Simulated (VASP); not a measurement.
Here is a VASP 6.6.1 calculation.

The input INCAR:

```
SYSTEM = Si7GeO15
PREC = Accurate
ENCUT = 520
EDIFF = 1E-6
ISMEAR = -1
SIGMA = 0.01
LREAL = .False.
LASPH = .True.
NELM = 120
ALGO = Normal
ISIF = 2
LWAVE = .False.
LCHARG = .False.
GGA = PE
NBANDS = 83
GGA_COMPAT = .False.
```

The input KPOINTS:

```
regular mesh
0
Gamma
  1 1 1
  0 0 0
```

File POSCAR:

```
Si7GeO15
1.0
    0.0000000000      5.0813926900      7.0944098900
    5.0813926900      0.0000000000      7.0944098900
    5.0813926900      5.0813926900      0.0000000000
Si Ge O
7 1 15
Direct
    0.2754247988      0.2220075535      0.5174281149
    0.7682067634      0.7416211385      1.0001054982
    0.1355606020      0.6145068571      0.1451579111
    0.6305691734      0.1383019638      0.6519447746
    0.3604819977      0.8886582603      0.3430398945
    0.8551475865      0.4040694786      0.8351041858
   -0.0272581345      0.0450883702      0.2237292717
    0.4979945658      0.4746037344      0.7060599864
    0.0734867427      0.2493808439      0.6919449484
    0.5558859780      0.7778607532      0.1569624911
    1.0726683860      0.8331997848      0.1587912515
    0.4344964617      0.1626825941      0.6408744717
    0.9309340688      0.6482674678      1.1370472192
    0.1501712829      1.0457690605      0.2462233913
    0.6680194141      0.5149312654      0.7220042331
   -0.1637424785      0.2552715852      0.0606591247
    0.3473207311      0.7088306777      0.5287743223
    0.3824802755      0.0306304758      0.4104983911
    0.8562520334      0.5833120965      0.8572118792
    0.3180619912      0.5240854308      0.9476144468
    0.8105728452      0.0670481404      0.4474708428
    0.2148647637      0.4409669506      0.3555235485
    0.7226277505      0.9664225279      0.8567158448
```

Potentials or basis: VASP PAW PBE potentials, release 64 (Si, Ge_d, O).

Launch:

```console
$ cat potpaw_PBE.64/Si/POTCAR potpaw_PBE.64/Ge_d/POTCAR potpaw_PBE.64/O/POTCAR > POTCAR
$ mpirun -np 1 vasp_gam > vasp.out
```

**Question.** Predict the band gap on the k mesh.

**Answer.** 5.74 eV.

**Question.** Estimate the pressure.

**Answer.** -0.2 GPa.

**Question.** Predict the largest force.

**Answer.** 0.239 eV/Å.

Stress tensor (GPa, compression positive):
```
-1.24  0.19 -3.19
 0.19  0.81  0.68
-3.19  0.68 -0.07
```

Caveat: the k points lie up to 0.98 Å⁻¹ apart.

The PBE single point behind this (23 atoms in its input) took 41 s of wall time on one MPI rank of Intel Xeon 6975P-C (Granite Rapids). The host was shared with other jobs.
